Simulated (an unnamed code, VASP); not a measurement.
# Two plane-wave programs on Ag3Os

```
CELL_PARAMETERS angstrom
3.25788 0.00000 0.00000
-1.62894 2.82140 0.00000
0.00000 0.00000 10.18285
ATOMIC_POSITIONS crystal
Ag 0.00000 0.00000 0.00000
Ag 0.66667 0.33333 0.73091
Ag 0.66667 0.33333 0.26909
Os 0.00000 0.00000 0.50000
```

Change from the starting cell: species swapped into the Mg3Zn type (P-6m2, No. 187).

Alike in both runs: task relaxation of cell and atoms; functional PBE; k mesh 7 × 7 × 2; occupations gaussian, width 0.2 eV; no spin polarisation.

|  | VASP | unnamed code |
| --- | --- | --- |
| version | VASP 6.6.1 | unnamed code |
| potentials or method | VASP PAW PBE potentials, release 64 (Ag, Os), cutoff 600 eV | scalar-relativistic, plane waves, PAW |
| valence electrons in the cell | 41 | 73 |

|  | VASP | unnamed code | unnamed code less VASP |
| --- | --- | --- | --- |
| gap on the k mesh at the Fermi level, each at its own relaxed structure (eV) | none | none | - |
| relaxed volume (Å³/atom) | 16.51 | 16.58 | +0.071 |
| relaxed length of the cell vector where the two differ most in proportion (Å) | 9.745 | 9.761 | +0.0159 |

A gap of «none» marks a metal or a gap that the smearing closes. VASP's potentials hold 41 valence electrons a cell and the unnamed code's 73, so a difference there can come from the potentials and not from the codes.

Spin-orbit coupling is off throughout. Noted on VASP's run: the volume moved by over 15 %.

Cost of the runs:

|  | VASP | unnamed code |
| --- | --- | --- |
| wall time | not given | 35 s |
| run on | 1 core | 1 thread |
| processor | Intel Xeon Platinum 8259CL (Skylake/Cascade Lake) | Intel Xeon at 2.7 GHz |
| launch command | `mpirun -np 1 vasp_std > vasp.out` | `dft run input.yaml --threads 1 --pin off --max-ram 2560MiB --backend cpu --events-out ev --progress --plain --runs-dir out` |

Each run was timed once on a shared host, so it is rough. The unnamed code's time covers its whole relaxation, of 7 steps. The unnamed code was a development build.
